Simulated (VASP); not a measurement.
A run of VASP 6.6.1 is set up as follows.

The input INCAR:

```
PREC     = Accurate       # precision mode
ENCUT    = 520            # plane-wave cutoff, eV
EDIFF    = 1E-6           # SCF threshold, eV
ISMEAR   = -1             # smearing method
SIGMA    = 0.1            # smearing width, eV
LREAL    = F              # projectors in reciprocal space
LASPH    = T              # aspherical terms in the spheres
NELM     = 120            # most SCF steps
ALGO     = Normal         # electronic algorithm
ISIF     = 2              # what is computed and relaxed
LWAVE    = F              # write WAVECAR
LCHARG   = F              # write CHGCAR
GGA      = PS             # functional
NBANDS   = 24             # bands
GGA_COMPAT= F
```

KPOINTS

```
regular mesh
0
Gamma
  3 2 3
```

Contents of POSCAR:

```
Mg12H
1.0
    6.4687800000      0.0000000000      0.0000000000
   -4.8515850000      8.4031920000      0.0000000000
    0.0000000000      0.0000000000      5.2526600000
Mg H
12 1
Direct
    0.1635888501      0.2205541656      0.2494539909
    0.3340825293      0.1111217023      0.7494614157
    0.1646891584      0.5543800499      0.2494597023
    0.3323878961      0.4447608718      0.7494589408
    0.1817323437      0.8951067642      0.2494808345
    0.3321969436      0.7767230595      0.7494526583
    0.6707842709      0.2235805156      0.2494699828
    0.8322214758      0.1108282424      0.7494608446
    0.6587236198      0.5420402152      0.2494642714
    0.8331192122      0.4439658168      0.7494486603
    0.6630708077      0.8970285339      0.2494688405
    0.8315237170      0.7766177424      0.7494777884
    0.8305192414      0.7757389097      0.2494159150
```

Potentials or basis: VASP PAW PBE potentials, release 64 (Mg, H).

Launch:

```bash
$ cat potpaw_PBE.64/Mg/POTCAR potpaw_PBE.64/H/POTCAR > POTCAR
$ mpirun -np 1 vasp_std > vasp.out
```

(1) What does it give for the band gap on the k mesh?

(2) What does it give for the largest force?

(3) Estimate the pressure.

## Answers

(1) zero (an odd number of electrons rules out a gap without spin polarisation).

(2) 0.019 eV/Å.

(3) -1.5 GPa.

Caveat: the k points lie up to 0.40 Å⁻¹ apart, too coarse for converged energies and pressures of a metal; the PAW data sets were made with another functional, which shifts forces and pressure a little.

The PBEsol single point behind this (13 atoms in its input) took 79 s of wall time on one MPI rank of Intel Xeon 8481C. The host was shared, so the time is rough.
